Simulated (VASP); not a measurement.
# TeRu (F-43m) in VASP: further runs, part 2 of 2

VASP 6.6.1. Earlier steps stand in the parts before.

**3. Single point, LDA+U, collinear spin, ferrimagnetic start**

Input file INCAR:

```
PREC     = Accurate       # precision mode
ENCUT    = 500            # plane-wave cutoff, eV
EDIFF    = 1E-6           # SCF threshold, eV
ISMEAR   = 0              # smearing method
SIGMA    = 0.05           # smearing width, eV
LREAL    = F              # projectors in reciprocal space
LASPH    = T              # aspherical terms in the spheres
NELM     = 200            # most SCF steps
ALGO     = Normal         # electronic algorithm
ISIF     = 2              # what is computed and relaxed
LWAVE    = F              # write WAVECAR
LCHARG   = T              # write CHGCAR
ISPIN    = 2              # spin polarisation
MAGMOM   = 2.16 -0.25     # initial moments
LORBIT   = 11             # projections on sites
LMAXMIX  = 4              # l up to which the mixer works
LDAU     = T              # DFT+U
LDAUTYPE = 1            
LDAUL    = 2 -1           # shell
LDAUU    = 6 0            # U, eV
LDAUJ    = 0.9 0        
LDAUPRINT= 1            
GGA      = CA             # functional
LELF     = T              # ELF
LVHAR    = T            
NBANDS   = 21             # bands
GGA_COMPAT= F
```

Input file KPOINTS:

```
Automatic mesh
0
Gamma
  5 5 5
```

Input file POSCAR:

```
TeRu
1.0
    0.0000000000      3.1139297200      3.1139297200
    3.1139297200      0.0000000000      3.1139297200
    3.1139297200      3.1139297200      0.0000000000
Ru Te
1 1
Direct
    0.0000000000      0.0000000000      0.0000000000
    0.2500000000      0.2500000000      0.2500000000
```

Potentials or basis: VASP PAW LDA potentials, release 64 (Ru_pv, Te).

On the command line:

```
$ cat potpaw_LDA.64/Ru_pv/POTCAR potpaw_LDA.64/Te/POTCAR > POTCAR
$ mpirun -np 1 vasp_std > vasp.out
```

OUTCAR:

```text
PREC = Accurate
   ENCUT = 500
   EDIFF = 1E-6
   ISMEAR = 0
   LREAL = F
   LASPH = T
   NELM = 200
   ISIF = 2
   ISPIN = 2
   LORBIT = 11
   GGA = CA

 ion  position               nearest neighbor table
   1  0.000  0.000  0.000-   2 2.70   2 2.70   2 2.70   2 2.70
   2  0.250  0.250  0.250-   1 2.70   1 2.70   1 2.70   1 2.70

  LATTYP: Found a face centered cubic cell.
 ALAT       =     6.2278594400

  Lattice vectors:

 A1 = (   0.0000000000,   3.1139297200,   3.1139297200)
 A2 = (   3.1139297200,   0.0000000000,   3.1139297200)
 A3 = (   3.1139297200,   3.1139297200,   0.0000000000)

Analysis of symmetry for initial positions (statically):
=====================================================================
 Subroutine PRICEL returns:
 Original cell was already a primitive cell.

 Routine SETGRP: Setting up the symmetry group for a
 face centered cubic supercell.

 Subroutine GETGRP returns: Found 24 space group operations
 (whereof 24 operations were pure point group operations)
 out of a pool of 48 trial point group operations.

The static configuration has the point symmetry T_d .

Analysis of symmetry for dynamics (positions and initial velocities):
=====================================================================
 Subroutine PRICEL returns:
 Original cell was already a primitive cell.

 Routine SETGRP: Setting up the symmetry group for a
 face centered cubic supercell.

 Subroutine GETGRP returns: Found 24 space group operations
 (whereof 24 operations were pure point group operations)
 out of a pool of 48 trial point group operations.

The dynamic configuration has the point symmetry T_d .

Analysis of structural, dynamic, and magnetic symmetry:
=====================================================================
 Subroutine PRICEL returns:
 Original cell was already a primitive cell.
[... 169 lines left out ...]

 Free energy of the ion-electron system (eV)
  ---------------------------------------------------
  ext. energy  EPLUGINS =         0.00000000
  ---------------------------------------------------
  free energy    TOTEN  =        -7.99921194 eV

  energy without entropy =       -7.99594798  energy(sigma->0) =       -7.99757996

 E-fermi :   4.8965     XC(G=0):  -9.5472

 val. band max:        4.6966628566   @ k =   0.2000   0.0000   0.0000
 cond. band min:       4.8999020479   @ k =   0.4000   0.2000   0.0000
 fundamental gap:      0.2032391912
 Fermi energy:         4.8964736345

 spin component 1

 k-point     1 :       0.0000    0.0000    0.0000
  band No.  band energies     occupation
      1     -37.4051      1.00000
      2     -37.4051      1.00000
      3     -37.4051      1.00000
      4      -6.8395      1.00000
      5       0.1113      1.00000
      6       0.1113      1.00000
[... 229 lines left out ...]
     20      17.5173      0.00000
     21      18.7383      0.00000
 Fermi energy:         4.8964736345

 spin component 2

 k-point     1 :       0.0000    0.0000    0.0000
  band No.  band energies     occupation
      1     -36.0779      1.00000
      2     -36.0779      1.00000
      3     -36.0778      1.00000
      4      -6.8836      1.00000
      5       2.4940      1.00000
      6       2.4940      1.00000
[... 229 lines left out ...]
     20      17.9936      0.00000
     21      19.1987      0.00000

------------------------ aborting loop because EDIFF is reached ----------------------------------------

  FORCE on cell =-STRESS in cart. coord.  units (eV):
  Direction    XX          YY          ZZ          XY          YZ          ZX
  --------------------------------------------------------------------------------------
  -------------------------------------------------------------------------------------
  Total       -1.3210775     -1.3210775     -1.3210775     -0.0000000      0.0000000      0.0000000
  in kB      -35.0495525    -35.0495525    -35.0495525     -0.0000000      0.0000000      0.0000000
  external PRESSURE =     -35.0495525 kB  Pullay stress =       0.0000000 kB

 VOLUME and BASIS-vectors are now :
 -----------------------------------------------------------------------------
  energy-cutoff  :      500.00
  volume of cell :       60.39
      direct lattice vectors                 reciprocal lattice vectors
     0.000000000  3.113929720  3.113929720    -0.160568813  0.160568813  0.160568813
     3.113929720  0.000000000  3.113929720     0.160568813 -0.160568813  0.160568813
     3.113929720  3.113929720  0.000000000     0.160568813  0.160568813 -0.160568813

 POSITION                                       TOTAL-FORCE (eV/Angst)
 -----------------------------------------------------------------------------------
      0.00000      0.00000      0.00000         0.000000      0.000000      0.000000
      1.55696      1.55696      1.55696        -0.000000     -0.000000     -0.000000
 -----------------------------------------------------------------------------------
    total drift:                               -0.000000     -0.000000     -0.000000

  FREE ENERGIE OF THE ION-ELECTRON SYSTEM (eV)
  ---------------------------------------------------
  free  energy   TOTEN  =        -7.9992119393 eV

  energy  without entropy=       -7.9959479810  energy(sigma->0) =       -7.99757996

 total charge

# of ion       s       p       d       tot
------------------------------------------
    1        0.283   6.134   6.083  12.500
    2        1.358   2.001   0.058   3.417
--------------------------------------------------
tot          1.641   8.135   6.141  15.917

 magnetization (x)

# of ion       s       p       d       tot
------------------------------------------
    1        0.026   0.016   1.965   2.007
    2        0.003  -0.223   0.016  -0.204
--------------------------------------------------
tot          0.029  -0.207   1.981   1.802
```

OSZICAR:

```text
N       E                     dE             d eps       ncg     rms          rms(c)
DAV:   1     0.119286396218E+03    0.11929E+03   -0.99553E+03   952   0.787E+02
DAV:   2    -0.358593840704E+01   -0.12287E+03   -0.11785E+03   943   0.218E+02
DAV:   3    -0.694114434467E+01   -0.33552E+01   -0.33190E+01  1019   0.349E+01
DAV:   4    -0.698897721527E+01   -0.47833E-01   -0.47744E-01  1170   0.396E+00
DAV:   5    -0.698947202876E+01   -0.49481E-03   -0.49446E-03  1003   0.315E-01    0.727E+00
DAV:   6    -0.730370996355E+01   -0.31424E+00   -0.93240E-01  1000   0.451E+00    0.429E+00
DAV:   7    -0.766723814537E+01   -0.36353E+00   -0.95025E-01   950   0.343E+00    0.320E+00
DAV:   8    -0.792634532258E+01   -0.25911E+00   -0.62579E-01   965   0.391E+00    0.162E+00
DAV:   9    -0.797137916396E+01   -0.45034E-01   -0.15028E-01   905   0.159E+00    0.109E+00
DAV:  10    -0.799098797015E+01   -0.19609E-01   -0.23931E-02  1000   0.850E-01    0.485E-01
DAV:  11    -0.799841427991E+01   -0.74263E-02   -0.16445E-02   945   0.592E-01    0.220E-01
DAV:  12    -0.799862414779E+01   -0.20987E-03   -0.20325E-03   955   0.311E-01    0.141E-01
DAV:  13    -0.799903873228E+01   -0.41458E-03   -0.36663E-04   993   0.105E-01    0.628E-02
DAV:  14    -0.799916672366E+01   -0.12799E-03   -0.74181E-05   975   0.438E-02    0.242E-02
DAV:  15    -0.799920710073E+01   -0.40377E-04   -0.45604E-05   993   0.333E-02    0.101E-02
DAV:  16    -0.799921188054E+01   -0.47798E-05   -0.11101E-05   924   0.158E-02    0.389E-03
DAV:  17    -0.799921193928E+01   -0.58739E-07   -0.23655E-07   570   0.268E-03
   1 F= -.79992119E+01 E0= -.79975800E+01  d E =-.326396E-02  mag=     2.0000
```

stdout:

```text
POSCAR found type information on POSCAR RuTe
 POSCAR found :  2 types and       2 ions
 scaLAPACK will be used
 LDA part: xc-table for (Slater(with rela. corr.)+CA(PZ))
 , standard interpolation
 POSCAR, INCAR and KPOINTS ok, starting setup
 FFT: planning ... GRIDC
 FFT: planning ... GRID_SOFT
 FFT: planning ... GRID
 WAVECAR not read
 entering main loop
```

Wall time 23 s (1 thread of Intel Xeon 8481C, shared host); peak memory 0.17 GiB.

What came out:

```yaml
Free_energy: -7.9992 eV
Pressure: -3.5 GPa
Band_gap_on_the_k_mesh: zero (filled and empty bands overlap)
Net_moment: 2.00 μB per cell
Site_moments: Ru +2.01; Te -0.20 μB
Valence_electrons_inside_the_program's_atomic_spheres: Ru 12.50; Te 3.42
```

Eigenvalues of the final occupation matrices:
```tsv
site	spin	trace	eigenvalues
site 1 d	1	4.05	0.81 0.81 0.81 0.82 0.82
site 1 d	2	2.08	0.13 0.13 0.13 0.84 0.84
```

Caveat: the cell stands under tension; spin-orbit coupling is left out, which moves the levels of the heavy elements; the U is typed as a test and isn't derived for this compound.

**4. Single point, LDA+U, collinear spin**

Input file INCAR:

```
PREC = Accurate
ENCUT = 500
EDIFF = 1E-6
ISMEAR = 0
SIGMA = 0.05
LREAL = F
LASPH = T
NELM = 200
ALGO = Normal
ISIF = 2
LWAVE = F
LCHARG = T
ISPIN = 2
MAGMOM = 2.42 -0.12
LORBIT = 11
LMAXMIX = 4
LDAU = T
LDAUTYPE = 1
LDAUL = 2 -1
LDAUU = 6 0
LDAUJ = 0.9 0
LDAUPRINT = 1
LELF = T
LVHAR = T
NBANDS = 21
GGA_COMPAT = F
```

KPOINTS is that of step 3.

POSCAR is that of step 3.

On the command line:

```
$ cat potpaw_LDA.64/Ru_pv/POTCAR potpaw_LDA.64/Te/POTCAR > POTCAR
$ mpirun -np 1 vasp_std > vasp.out
```

Run time: 25 s. Hardware: 1 thread of Intel Xeon 8481C, shared host; peak memory 0.17 GiB.

The run converged. Its results:

```yaml
Free_energy: -7.9992 eV
Pressure: -3.5 GPa
Band_gap_on_the_k_mesh: zero (filled and empty bands overlap)
Net_moment: 2.00 μB per cell
Site_moments: Ru +2.01; Te -0.20 μB
Valence_electrons_inside_the_program's_atomic_spheres: Ru 12.50; Te 3.42
```

Levels at points of the mesh, in eV from the Fermi level:
Spin up:
```csv
k point,band 6,band 7,band 8,band 9,band 10,band 11,band 12,band 13,band 14,band 15
"(0.00, 0.00, 0.00)",-4.79,-4.79,-2.38,-2.38,1.93,1.93,1.93,2.07,5.92,5.92
```
Spin down:
```tsv
k point	band 6	band 7	band 8	band 9	band 10	band 11	band 12	band 13
(0.00, 0.00, 0.00)	-2.40	-2.40	-2.28	-2.28	2.41	4.54	4.54	4.54
```

Eigenvalues of the final occupation matrices:
| site | spin | trace | eigenvalues |
| --- | --- | --- | --- |
| site 1 d | 1 | 4.05 | 0.81 0.81 0.81 0.82 0.82 |
| site 1 d | 2 | 2.08 | 0.13 0.13 0.13 0.84 0.84 |

Caveat: the cell stands under tension; spin-orbit coupling is left out, which moves the levels of the heavy elements; the U is typed as a test and isn't derived for this compound.

The gap in the log of VASP goes by the Fermi energy; the results here count the filled bands.